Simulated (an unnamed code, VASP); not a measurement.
One calculation of SiMo3, two programs

The input INCAR:

```
PREC = Accurate ; ENCUT = 520
EDIFF = 1E-7 ; ISMEAR = 0
SIGMA = 0.15 ; LREAL = F
LASPH = T ; NELM = 100
ALGO = Fast ; ISIF = 2
LWAVE = F ; LCHARG = F
GGA = PS ; NBANDS = 56
```

The input KPOINTS:

```
Automatic mesh
0
Gamma
  8 8 8
```

File POSCAR:

```
SiMo3
1.0
    4.8615851671      0.0000000000      0.0000000000
    0.0000000000      4.8615851671      0.0000000000
    0.0000000000      0.0000000000      4.8615851671
Si Mo
2 6
Direct
    0.0000000000      0.0000000000      0.0431957875
    0.5000000000      0.5000000000      0.5000000000
    0.2500000000      0.0000000000      0.5000000000
    0.5000000000      0.7500000000      0.0000000000
    0.7500000000      0.0000000000      0.5000000000
    0.5000000000      0.2500000000      0.0000000000
    0.0000000000      0.5000000000      0.7500000000
    0.0000000000      0.5000000000      0.2500000000
```

Input for the unnamed code:

```yaml
crystal:
  lattice:
    - [4.8615851671, 0.0, 0.0]
    - [0.0, 4.8615851671, 0.0]
    - [0.0, 0.0, 4.8615851671]
  atoms:
    - { symbol: Si, position: [0.0, 0.0, 0.0431957875] }
    - { symbol: Si, position: [0.5, 0.5, 0.5] }
    - { symbol: Mo, position: [0.25, 0.0, 0.5] }
    - { symbol: Mo, position: [0.5, 0.75, 0.0] }
    - { symbol: Mo, position: [0.75, 0.0, 0.5] }
    - { symbol: Mo, position: [0.5, 0.25, 0.0] }
    - { symbol: Mo, position: [0.0, 0.5, 0.75] }
    - { symbol: Mo, position: [0.0, 0.5, 0.25] }
basis:
  ecutwfc: 420
kpoints:
  mp_grid: { grid: [8, 8, 8] }
hamiltonian:
  xc: pbesol
scf:
  occupations: { method: gaussian, width: 0.15 }
output:
  forces: true
  stress: true
  eigenvalues: true
  write_density: true
  write_potential: true
  elf: true
  volumetric_format: npy
```

Alike in both runs: task single point; functional PBEsol; k mesh 8 × 8 × 8; occupations gaussian, width 0.15 eV; no spin polarisation.

|  | VASP | unnamed code |
| --- | --- | --- |
| version | VASP 6.6.1 | unnamed code |
| potentials or method | VASP PAW PBE potentials, release 64 (Si, Mo_sv) | scalar-relativistic, plane waves, PAW |
| plane-wave cutoff (eV) | 520 | 420 |
| valence electrons in the cell | 92 | 92 |

```tsv
	VASP	unnamed code	unnamed code less VASP
gap on the k mesh at the Fermi level (eV)	none	none	-
pressure (GPa)	1.7	1.0	-0.61
traceless stress, the component that is largest in VASP (GPa)	1.02	1.02	-0.005
rms of the force components (eV/Å)	0.532	0.528	-0.0038
```

VASP's potentials were made for PBE, not for PBEsol. Atom by atom the forces differ by 0.004 eV/Å (rms over components). A gap of «none» marks a metal or a gap that the smearing closes.

Cost of the runs:

- unnamed code: 38 s of wall time on 2 threads of an Intel Xeon Platinum 8488C (Sapphire Rapids), started by `dft run input.yaml --threads 2 --pin off --max-ram 5120MiB --backend cpu --events-out ev --progress --plain --runs-dir out`.

Each run was timed once on a shared host, so it is rough. A time includes anything else that the run computed. The unnamed code was a development build. These times show the scale of the cost.
